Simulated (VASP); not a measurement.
Input of a VASP 6.6.1 run:

The input INCAR:

```
ALGO = Normal
EDIFF = 1E-6
ENCUT = 520
GGA = PE
GGA_COMPAT = F
ISIF = 2
ISMEAR = -1
LASPH = T
LCHARG = F
LREAL = F
LWAVE = F
NBANDS = 74
NELM = 120
PREC = Accurate
SIGMA = 0.05
```

The input KPOINTS:

```
k-points
0
Gamma
  2 2 2
```

File POSCAR:

```
Sr8N3Cl4
1.0
    3.8788622500      6.7183864900      0.0000000000
   -3.8788622500      6.7183864900      0.0000000000
    0.0000000000     -2.2394621600      6.9484630000
N Cl Sr
3 4 8
Direct
    0.7507881735      0.2491988222      0.4999625097
    0.2508107751      0.7491832038      0.4999722960
    0.7508020512      0.7492175659      0.4999354534
    0.0022705301      0.0008543932      0.0032670534
    0.0026959843      0.4974103816     -0.0000719584
    0.4988413243      0.0011685853     -0.0000237463
    0.4992357534      0.4976703459     -0.0033528278
    0.1097667124      0.1082242497      0.6985693095
    0.3918602379      0.3901829419      0.3013171402
    0.1090289448      0.6305460468      0.6985854282
    0.3925846007      0.8678713939      0.3013015972
    0.6320619883      0.1074455238      0.6986334964
    0.8695438647      0.3909483693      0.3012433109
    0.6175433476      0.6158804889      0.6994233113
    0.8840904788      0.8825101185      0.3004880360
```

Potentials or basis: VASP PAW PBE potentials, release 64 (N, Cl, Sr_sv).

Launch:

```console
$ cat potpaw_PBE.64/N/POTCAR potpaw_PBE.64/Cl/POTCAR potpaw_PBE.64/Sr_sv/POTCAR > POTCAR
$ mpirun -np 1 vasp_std > vasp.out
```

Q: Predict the pressure.

A: 2.7 GPa.

Q: Predict the largest force.

A: 0.038 eV/Å.

Stress tensor (GPa, compression positive):
```
 2.79  0.00  0.00
 0.00  2.73 -0.01
 0.00 -0.01  2.55
```

Caveat: the k points lie up to 0.47 Å⁻¹ apart, too coarse for converged energies and pressures of a metal; an odd number of electrons without spin polarisation forces a metal; a magnetic or distorted state may lie lower.

Timing: the PBE single point behind this (15 atoms in its input) needed 5.8 min on one MPI rank of Intel Xeon (Emerald Rapids). The host was shared with other jobs.
